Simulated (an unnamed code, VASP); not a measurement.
**Yb in VASP and in the unnamed code**

Contents of INCAR:

```
ALGO     = Normal         # electronic algorithm
EDIFF    = 1E-6           # SCF threshold, eV
ENCUT    = 520            # plane-wave cutoff, eV
GGA      = PS             # functional
ISIF     = 2              # what is computed and relaxed
ISMEAR   = -1             # smearing method
LASPH    = True           # aspherical terms in the spheres
LCHARG   = False          # write CHGCAR
LREAL    = False          # projectors in reciprocal space
LWAVE    = False          # write WAVECAR
NBANDS   = 18             # bands
NELM     = 60             # most SCF steps
PREC     = Accurate       # precision mode
SIGMA    = 0.03           # smearing width, eV
```

Contents of KPOINTS:

```
k-points
0
Gamma
  12 12 12
```

File POSCAR:

```
Yb
1.0
    0.0000000000      2.7604794406      2.7604794406
    2.7604794406      0.0000000000      2.7604794406
    2.7604794406      2.7604794406      0.0000000000
Yb
1
Direct
    0.0000000000      0.0000000000      0.0000000000
```

Input for the unnamed code:

```yaml
crystal:
  lattice:
    - [0.0, 2.7604794406, 2.7604794406]
    - [2.7604794406, 0.0, 2.7604794406]
    - [2.7604794406, 2.7604794406, 0.0]
  atoms:
    - { symbol: Yb, position: [0.0, 0.0, 0.0] }
kpoints:
  mp_grid: { grid: [12, 12, 12] }
scf:
  occupations: { method: fermi_dirac, width: 0.03 }
hamiltonian:
  xc: pbesol
  pseudopotentials: { kind: all_electron, lapw: { basis_error: 0.001 } }
output:
  forces: true
  stress: true
  eigenvalues: true
```

Change from the starting cell: volume scaled by 1.04.

Alike in both runs: task single point; functional PBEsol; k mesh 12 × 12 × 12; occupations fermi-dirac, width 0.03 eV; no spin polarisation.

|  | VASP | unnamed code |
| --- | --- | --- |
| version | VASP 6.6.1 | unnamed code |
| potentials or method | VASP PAW PBE potentials, release 64 (Yb), cutoff 520 eV | all-electron LAPW, scalar-relativistic |

```csv
,VASP,unnamed code,unnamed code less VASP
pressure (GPa),-3.5,-3.5,-0.01
```

VASP's potentials were made for PBE, not for PBEsol. The unnamed code ran all-electron here, and VASP with PAW potentials.

Neither program's run includes spin-orbit coupling.

Run times:

- unnamed code: 8.3 s of wall time on 1 thread (processor not recorded), started by `dft run input.yaml --threads 1 --pin off --max-ram 3072MiB --backend cpu --events-out ev --progress --plain --runs-dir out`.

Each time is that of a single run on a host shared with other jobs, which can slow it. A run may also have computed things that aren't shown. The unnamed code was a development build. These times show the scale of the cost.
